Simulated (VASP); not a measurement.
Here is a VASP 6.6.1 calculation.

INCAR

```
PREC = Accurate ; ENCUT = 600
EDIFF = 1E-7 ; ISMEAR = -1
SIGMA = 0.0573 ; LREAL = F
LASPH = T ; NELM = 120
ALGO = Normal ; ISIF = 3
LWAVE = F ; LCHARG = F
GGA = PE ; IBRION = 2
NSW = 60 ; EDIFFG = -0.01
GGA_COMPAT = F ; NELMIN = 4
```

KPOINTS

```
regular mesh
0
Gamma
  5 5 5
```

POSCAR

```
TaF3
1.0
    3.9332545000      0.0000000000      0.0000000000
    0.0000000000      3.9332545000      0.0000000000
    0.0000000000      0.0000000000      3.9332545000
Ta F
1 3
Direct
    0.0000000000      0.0000000000      0.0000000000
    0.5000000000      0.0000000000      0.0000000000
    0.0000000000      0.5000000000      0.0000000000
    0.0000000000      0.0000000000      0.5000000000
```

Potentials or basis: VASP PAW PBE potentials, release 64 (Ta_pv, F).

Launch:

```bash
$ cat potpaw_PBE.64/Ta_pv/POTCAR potpaw_PBE.64/F/POTCAR > POTCAR
$ mpirun -np 1 vasp_std > vasp.out
```

(1) Predict the space group after relaxing (to 0.1 Å).

(2) Predict the relaxed cell.

Answers

(1) Pm-3m (No. 221).

(2) a = 4.124 Å, b = 4.124 Å, c = 4.124 Å, α = 90.00°, β = 90.00°, γ = 90.00°.

Run time: the PBE cell relaxation behind this (4 atoms in its input) took 43 s of wall time on one MPI rank of Intel Xeon (Emerald Rapids). The host was shared with other jobs, which can slow a run.
